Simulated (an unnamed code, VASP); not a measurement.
# CdS in VASP and in the unnamed code

```xyz
4
Lattice="4.1500 0.0000 0.0000 -2.0750 3.5940 0.0000 0.0000 0.0000 6.7370" Properties=species:S:1:pos:R:3 pbc="T T T"
Cd    2.0750    1.1980    3.3685
Cd    0.0000    2.3960    0.0000
S     2.0750    1.1980    5.8949
S     0.0000    2.3960    2.5264
```

Alike in both runs: task relaxation of cell and atoms; functional B3LYP; k mesh 4 × 4 × 2; occupations fermi-dirac, width 0.05 eV; no spin polarisation.

|  | VASP | unnamed code |
| --- | --- | --- |
| version | VASP 6.6.1 | unnamed code |
| potentials or method | VASP PAW PBE potentials, release 64 (Cd, S) | unnamed-code PAW |
| plane-wave cutoff (eV) | 600 | 420 |
| valence electrons in the cell | 36 | 52 |

The unnamed code gave:

- gap on the k mesh at the Fermi level, each at its own relaxed structure (eV): 2.31
- relaxed volume (Å³/atom): 26.65
- relaxed length of the cell vector where the two differ most in proportion (Å): 6.879

Question: Estimate VASP's values.

Answer: gap on the k mesh at the Fermi level, each at its own relaxed structure (eV): 2.35; relaxed volume (Å³/atom): 26.74; relaxed length of the cell vector where the two differ most in proportion (Å): 6.893.

VASP's potentials were made for PBE, not for B3LYP. VASP's potentials hold 36 valence electrons a cell and the unnamed code's 52, so a difference there can come from the potentials and not from the codes.

The k mesh is coarse, so the values compare programs but aren't converged. Noted on the unnamed code's run: the plane-wave basis is chosen anew once the cell has moved, so the energies of steps on either side of that aren't comparable.

How long it took:

|  | VASP | unnamed code |
| --- | --- | --- |
| wall time | not given | 75 s |
| run on | 2 cores (one MPI rank each) | 2 threads |
| processor | Intel Xeon Platinum 8488C (Sapphire Rapids) | Arm Neoverse V2 |
| launch command | `mpirun -np 2 vasp_std > vasp.out` | `dft run input.yaml --threads 2 --pin off --max-ram 5632MiB --backend cpu --events-out ev --progress --plain --runs-dir out` |

Each time is that of a single run on a shared host, so it is rough. The unnamed code's time covers its whole relaxation, of 5 steps. The unnamed code was a development build.
